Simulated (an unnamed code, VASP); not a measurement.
## Two plane-wave programs on NaH

```
Na H
1.0
     0.08259    2.59537    2.59537
     2.59537    0.08259    2.59537
     2.59537    2.59537    0.08259
Na H
1 1
Direct
  0.00327 0.00327 0.00327
  0.24673 0.24673 0.24673
```

Change from the starting cell: epitaxial_111 strain -3.2%.

Alike in both runs: task single point; functional r2SCAN; k mesh 8 × 8 × 8; no spin polarisation.

```csv
,VASP,unnamed code
version,VASP 6.6.1,unnamed code
potentials or method,"VASP PAW PBE potentials, release 64 (Na_pv, H)","plane waves, PAW"
plane-wave cutoff (eV),520,500
occupations,"gaussian, width 0.01 eV",fixed
valence electrons in the cell,8,10
```

|  | VASP | unnamed code | unnamed code less VASP |
| --- | --- | --- | --- |
| gap on the k mesh at the Fermi level (eV) | 3.86 | 3.86 | -0.003 |
| pressure (GPa) | 0.9 | 1.0 | +0.08 |
| traceless stress, the component that is largest in VASP (GPa) | -0.48 | -0.48 | -0.001 |
| rms of the force components (eV/Å) | 0.003 | 0.001 | -0.0021 |

VASP's potentials were made for PBE, not for r2SCAN. Atom by atom the forces differ by 0.002 eV/Å (rms over components). VASP's potentials hold 8 valence electrons a cell and the unnamed code's 10, so a difference there can come from the potentials and not from the codes.
